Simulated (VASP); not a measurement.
# LuB2Os2 (I4/mmm) in VASP: single point with r2SCAN

Aim: the single point of LuB2Os2 with r2SCAN.

Program: VASP 6.6.1. These are calculated values, not measurements. Logs are shortened: lines on timing, memory, paths and dates and some standing lists are left out, and cuts for length are marked.

## (1) The cell of the first run

The structure is tetragonal, space group I4/mmm (No. 139). Conventional cell: a = 3.758 Å, b = 3.758 Å, c = 9.198 Å, α = 90.00°, β = 90.00°, γ = 90.00°. Os (site symmetry -4m2) has 4 B at 2.24 Å and 4 Os at 2.66 Å and 4 Lu at 2.97 Å within 3.0 Å. Lu (site symmetry 4/mmm) has 10 B at 2.87 to 3.52 Å and 8 Os at 2.97 Å and 4 Lu at 3.76 Å within 3.8 Å. B (site symmetry 4mm) has 1 B at 2.16 Å and 4 Os at 2.24 Å and 4 Lu at 2.87 Å within 2.9 Å.

## (2) Single point, r2SCAN, non-collinear spin, zero start, spin-orbit coupling

File POSCAR:

```
LuB2Os2
1.0
    0.0000000000      3.7583955375      0.0000002096
    3.7583955375      0.0000000000      0.0000002096
    1.8791980252      1.8791980252     -4.5989647227
Os Lu B
2 1 2
Direct
    0.7500000000      0.2500000000      0.5000000000
    0.2500000000      0.7500000000      0.5000000000
    0.0000000000      0.0000000000      0.0000000000
    0.3826942999      0.3826942999      0.2346114002
    0.6173057001      0.6173057001      0.7653885998
```

File INCAR.step1:

```
SYSTEM = LuB2Os2
PREC = Accurate
ENCUT = 520
ISMEAR = -1
SIGMA = 0.1
LREAL = .FALSE.
LASPH = .TRUE.
NELM = 150
LNONCOLLINEAR = .TRUE.
MAGMOM = 0 0 0 0 0 0 0 0 0 0 0 0 0 0 0
LSORBIT = .TRUE.
GGA_COMPAT = .FALSE.
LMAXMIX = 4
NBANDS = 62
GGA = PE
ALGO = Normal
EDIFF = 1E-4
LWAVE = .TRUE.
LCHARG = .FALSE.
```

File INCAR.step2:

```
SYSTEM = LuB2Os2
PREC = Accurate
ENCUT = 520
EDIFF = 1E-6
ISMEAR = -1
SIGMA = 0.1
LREAL = .FALSE.
LASPH = .TRUE.
NELM = 150
ALGO = Normal
ISIF = 2
LWAVE = .FALSE.
LCHARG = .FALSE.
LNONCOLLINEAR = .TRUE.
MAGMOM = 0 0 0 0 0 0 0 0 0 0 0 0 0 0 0
LORBIT = 11
LSORBIT = .TRUE.
GGA_COMPAT = .FALSE.
LORBMOM = .TRUE.
LMAXMIX = 4
METAGGA = R2SCAN
LMIXTAU = .TRUE.
NBANDS = 62
ISTART = 1
```

File KPOINTS:

```
regular mesh
0
G
  5 5 5
  0 0 0
```

Potentials or basis: VASP PAW PBE potentials, release 64 (Os, Lu, B).

Run with:

```sh
$ cat potpaw_PBE.64/Os/POTCAR potpaw_PBE.64/Lu/POTCAR potpaw_PBE.64/B/POTCAR > POTCAR
$ cp INCAR.step1 INCAR
$ mpirun -np 1 vasp_ncl > vasp.out
$ cp INCAR.step2 INCAR
$ mpirun -np 1 vasp_ncl > vasp.out
```

OUTCAR:

```text
SYSTEM = LuB2Os2
   PREC = Accurate
   ENCUT = 520
   EDIFF = 1E-6
   ISMEAR = -1
   LREAL = .FALSE.
   LASPH = .TRUE.
   NELM = 150
   ISIF = 2
   LNONCOLLINEAR = .TRUE.
   LORBIT = 11
   LSORBIT = .TRUE.
   METAGGA = R2SCAN
   ISTART = 1

 ion  position               nearest neighbor table
   1  0.750  0.250  0.500-   4 2.24   5 2.24   4 2.24   5 2.24   2 2.66   2 2.66   2 2.66   2 2.66
                             3 2.97   3 2.97   3 2.97   3 2.97
   2  0.250  0.750  0.500-   4 2.24   5 2.24   4 2.24   5 2.24   1 2.66   1 2.66   1 2.66   1 2.66
                             3 2.97   3 2.97   3 2.97   3 2.97
   3  0.000  0.000  0.000-   4 2.87   5 2.87   5 2.87   5 2.87   4 2.87   4 2.87   5 2.87   4 2.87
                             2 2.97   1 2.97   2 2.97   1 2.97   1 2.97   2 2.97   2 2.97   1 2.97
   4  0.383  0.383  0.235-   5 2.16   2 2.24   1 2.24   2 2.24   1 2.24   3 2.87   3 2.87   3 2.87
                             3 2.87
   5  0.617  0.617  0.765-   4 2.16   2 2.24   1 2.24   1 2.24   2 2.24   3 2.87   3 2.87   3 2.87
                             3 2.87

  LATTYP: Found a body centered tetragonal cell.
 ALAT       =     3.7583955375
 C/A-ratio  =     2.4473022525

  Lattice vectors:

 A1 = (  -1.8791980252,   1.8791975123,   4.5989649323)
 A2 = (   1.8791975123,  -1.8791980252,   4.5989649323)
 A3 = (   1.8791980252,   1.8791980252,  -4.5989647227)

Analysis of symmetry for initial positions (statically):
=====================================================================
 Subroutine PRICEL returns:
 Original cell was already a primitive cell.

 Routine SETGRP: Setting up the symmetry group for a
 body centered tetragonal supercell.

 Subroutine GETGRP returns: Found 16 space group operations
 (whereof 16 operations were pure point group operations)
 out of a pool of 16 trial point group operations.

The static configuration has the point symmetry D_4h.

Analysis of symmetry for dynamics (positions and initial velocities):
=====================================================================
 Subroutine PRICEL returns:
 Original cell was already a primitive cell.

 Routine SETGRP: Setting up the symmetry group for a
 body centered tetragonal supercell.

 Subroutine GETGRP returns: Found 16 space group operations
[... 1323 lines left out ...]
 orbital moment (x)

 # of ion     p       d       f       tot
 ------------------------------------------------
  1        -0.000  -0.000   0.000  -0.000
  2        -0.000  -0.000   0.000  -0.000
  3        -0.000   0.000   0.000   0.000
  4        -0.000   0.000   0.000  -0.000
  5         0.000   0.000   0.000   0.000
 ------------------------------------------------
           -0.000  -0.000   0.000  -0.000

 orbital moment (y)

 # of ion     p       d       f       tot
 ------------------------------------------------
  1         0.000   0.000   0.000   0.000
  2         0.000   0.000   0.000   0.000
  3         0.000  -0.000  -0.000  -0.000
  4        -0.000   0.000   0.000  -0.000
  5         0.000   0.000   0.000   0.000
 ------------------------------------------------
           -0.000   0.000  -0.000   0.000

 orbital moment (z)

 # of ion     p       d       f       tot
 ------------------------------------------------
  1         0.000   0.000   0.000   0.000
  2         0.000   0.000   0.000   0.000
  3         0.000   0.000   0.000   0.000
  4         0.000   0.000   0.000   0.000
  5         0.000   0.000   0.000   0.000
 ------------------------------------------------
            0.000   0.000   0.000   0.000

 Spin-Orbit-Coupling matrix elements

 Ion:    1  E_soc:     -0.6812240
 l=   1
     0.0000000    -0.0427321    -0.0456173
    -0.0427321     0.0000000    -0.0427321
    -0.0456173    -0.0427321     0.0000000
 l=   2
     0.0000000    -0.0134485     0.0000000    -0.0134485    -0.0442776
    -0.0134485     0.0000000    -0.0408658    -0.0125957    -0.0220142
     0.0000000    -0.0408658     0.0000000    -0.0408658     0.0000000
    -0.0134485    -0.0125957    -0.0408658     0.0000000    -0.0220142
    -0.0442776    -0.0220142     0.0000000    -0.0220142     0.0000000
 l=   3
     0.0000000     0.0000000     0.0000000     0.0000000     0.0000000     0.0000000     0.0000000
     0.0000000     0.0000000     0.0000000     0.0000000     0.0000000     0.0000000     0.0000000
     0.0000000     0.0000000     0.0000000     0.0000000     0.0000000     0.0000000     0.0000000
     0.0000000     0.0000000     0.0000000     0.0000000     0.0000000     0.0000000     0.0000000
[... 69 lines left out ...]
 l=   2
     0.0000000     0.0000000     0.0000000     0.0000000     0.0000000
     0.0000000     0.0000000     0.0000000     0.0000000     0.0000000
     0.0000000     0.0000000     0.0000000     0.0000000     0.0000000
     0.0000000     0.0000000     0.0000000     0.0000000     0.0000000
     0.0000000     0.0000000     0.0000000     0.0000000     0.0000000
 l=   3
     0.0000000     0.0000000     0.0000000     0.0000000     0.0000000     0.0000000     0.0000000
     0.0000000     0.0000000     0.0000000     0.0000000     0.0000000     0.0000000     0.0000000
     0.0000000     0.0000000     0.0000000     0.0000000     0.0000000     0.0000000     0.0000000
     0.0000000     0.0000000     0.0000000     0.0000000     0.0000000     0.0000000     0.0000000
     0.0000000     0.0000000     0.0000000     0.0000000     0.0000000     0.0000000     0.0000000
     0.0000000     0.0000000     0.0000000     0.0000000     0.0000000     0.0000000     0.0000000
     0.0000000     0.0000000     0.0000000     0.0000000     0.0000000     0.0000000     0.0000000

 total charge

# of ion       s       p       d       f       tot
--------------------------------------------------
    1        0.676   0.815   6.206   0.000   7.697
    2        0.676   0.815   6.206   0.000   7.697
    3        2.226   6.118   0.912  14.024  23.279
    4        0.678   1.074   0.000   0.000   1.753
    5        0.678   1.074   0.000   0.000   1.753
--------------------------------------------------
tot          4.934   9.896  13.324  14.024  42.179

 magnetization (x)

# of ion       s       p       d       f       tot
--------------------------------------------------
    1        0.000   0.000  -0.000   0.000  -0.000
    2        0.000   0.000  -0.000   0.000  -0.000
    3        0.000   0.000   0.000   0.000   0.000
    4       -0.000   0.000   0.000   0.000  -0.000
    5       -0.000   0.000   0.000   0.000  -0.000
--------------------------------------------------
tot         -0.000   0.000  -0.000   0.000  -0.000

 magnetization (y)

# of ion       s       p       d       f       tot
--------------------------------------------------
    1        0.000   0.000   0.000   0.000   0.000
    2        0.000   0.000   0.000   0.000   0.000
    3        0.000  -0.000   0.000   0.000  -0.000
    4        0.000   0.000   0.000   0.000   0.000
    5        0.000   0.000   0.000   0.000   0.000
--------------------------------------------------
tot          0.000  -0.000   0.000   0.000  -0.000

 magnetization (z)

# of ion       s       p       d       f       tot
--------------------------------------------------
    1        0.000   0.000   0.000   0.000   0.000
    2        0.000   0.000   0.000   0.000   0.000
    3        0.000   0.000   0.000   0.000   0.000
    4        0.000   0.000   0.000   0.000   0.000
    5        0.000   0.000   0.000   0.000   0.000
--------------------------------------------------
tot          0.000   0.000   0.000   0.000   0.000
```

OUTCAR.step1:

```text
SYSTEM = LuB2Os2
   PREC = Accurate
   ENCUT = 520
   ISMEAR = -1
   LREAL = .FALSE.
   LASPH = .TRUE.
[... 1471 lines left out ...]
     0.0000000     0.0000000     0.0000000     0.0000000     0.0000000     0.0000000     0.0000000
     0.0000000     0.0000000     0.0000000     0.0000000     0.0000000     0.0000000     0.0000000
     0.0000000     0.0000000     0.0000000     0.0000000     0.0000000     0.0000000     0.0000000
     0.0000000     0.0000000     0.0000000     0.0000000     0.0000000     0.0000000     0.0000000
     0.0000000     0.0000000     0.0000000     0.0000000     0.0000000     0.0000000     0.0000000
     0.0000000     0.0000000     0.0000000     0.0000000     0.0000000     0.0000000     0.0000000

=======================================================================

 ========================================================
```

It took 8.2 min on 1 thread of Intel Xeon 6975P-C (Granite Rapids), shared host; peak memory 0.44 GiB.

What came out:

* Free energy: -162.0968 eV
* Pressure: 1.4 GPa
* Largest force: 0.063 eV/Å
* Net moment: 0.00 μB per cell
* Valence electrons inside the program's atomic spheres: Os 7.70; Lu 23.28; B 1.75

Forces in eV/Å, atoms in the order of the input:
```
Os   0.000  0.000  0.000
Os   0.000  0.000  0.000
Lu   0.000  0.000  0.000
B    0.000  0.000  0.063
B    0.000  0.000 -0.063
```

Moments on the atoms (μB; x, y, z):
```
Os  0.00 0.00 0.00
Os  0.00 0.00 0.00
Lu  0.00 0.00 0.00
B   0.00 0.00 0.00
B   0.00 0.00 0.00
```

Caveat: the k points lie up to 0.36 Å⁻¹ apart; the PAW data sets were made with another functional, which shifts forces and pressure a little.
